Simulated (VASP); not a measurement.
Input of a VASP 6.6.1 run:

Contents of INCAR:

```
SYSTEM = Al
PREC = Accurate ; ENCUT = 500
EDIFF = 1E-6 ; ISMEAR = -1
SIGMA = 0.08 ; LREAL = .FALSE.
LASPH = .TRUE. ; NELM = 120
ALGO = Normal ; ISIF = 2
LWAVE = .FALSE. ; LCHARG = .TRUE.
GGA = PS ; LELF = .TRUE.
LVHAR = .TRUE. ; NBANDS = 10
GGA_COMPAT = .FALSE.
```

Contents of KPOINTS:

```
Automatic mesh
0
G
  9 9 9
  0 0 0
```

The input POSCAR:

```
Al
1.0
    0.0000000000      3.0230587045      3.0230587045
    3.0230587045      0.0000000000      3.0230587045
    3.0230587045      3.0230587045      0.0000000000
Al
2
Direct
    0.0000000000      0.0000000000      0.0000000000
    0.2500000000      0.2500000000      0.2500000000
```

Potentials or basis: VASP PAW PBE potentials, release 64 (Al).

Run with:

```bash
$ cat potpaw_PBE.64/Al/POTCAR > POTCAR
$ mpirun -np 1 vasp_std > vasp.out
```

(1) What does it give for the band gap on the k mesh?

(2) What does it give for the pressure?

Answers

(1) zero (bands 3 and 4 overlap by 3.12 eV).

(2) -0.9 GPa.

Caveat: the PAW data sets were made with another functional, which shifts forces and pressure a little.

The PBEsol single point behind this (2 atoms in its input) needed 8.8 s of wall time on one MPI rank of Intel Xeon (Emerald Rapids). The host was shared with other jobs, which can slow a run.
